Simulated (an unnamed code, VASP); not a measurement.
# One calculation of SnTeS, two programs

```xyz
3
Lattice="3.6572 0.0000 0.0000 -1.8286 3.1672 0.0000 0.0000 0.0000 31.9116" Properties=species:S:1:pos:R:3 pbc="T T T"
Sn    0.0000    2.1115    9.2814
S     1.8286    1.0557   10.7981
Te    1.8286    1.0557    6.9205
```

Alike in both runs: task single point; functional HSE06; k mesh 6 × 6 × 1; occupations fermi-dirac, width 0.02 eV; no spin polarisation.

|  | VASP | unnamed code |
| --- | --- | --- |
| version | VASP 6.6.1 | unnamed code |
| potentials or method | VASP PAW PBE potentials, release 64 (Sn_d, S, Te) | plane waves, PAW |
| plane-wave cutoff (eV) | 400 | 420 |
| valence electrons in the cell | 26 | 36 |

```tsv
	VASP	unnamed code	unnamed code less VASP
rms of the force components (eV/Å)	0.072	0.079	+0.0066
```

Atom by atom the forces differ by 0.012 eV/Å (rms over components). The functional is the same, so the differences come from potentials, cutoffs and numerics. VASP's potentials hold 26 valence electrons a cell and the unnamed code's 36, so a difference there can come from the potentials and not from the codes. The unnamed code's warnings: filled band counts differ across k points, stress exchange threshold loose, stress scf threshold loose.

Neither program's run includes spin-orbit coupling.

Cost of the runs:

- unnamed code: 108 s of wall time on 4 threads of an Intel Xeon Platinum 8488C (Sapphire Rapids), started by `dft run input.yaml --threads 4 --pin off --max-ram 5529MiB --backend cpu --events-out ev --progress --plain --runs-dir out`.

Each time is that of a single run on a shared host, so it is rough. A time includes anything else that the run computed. The unnamed code was a development build. These times show the scale of the cost.
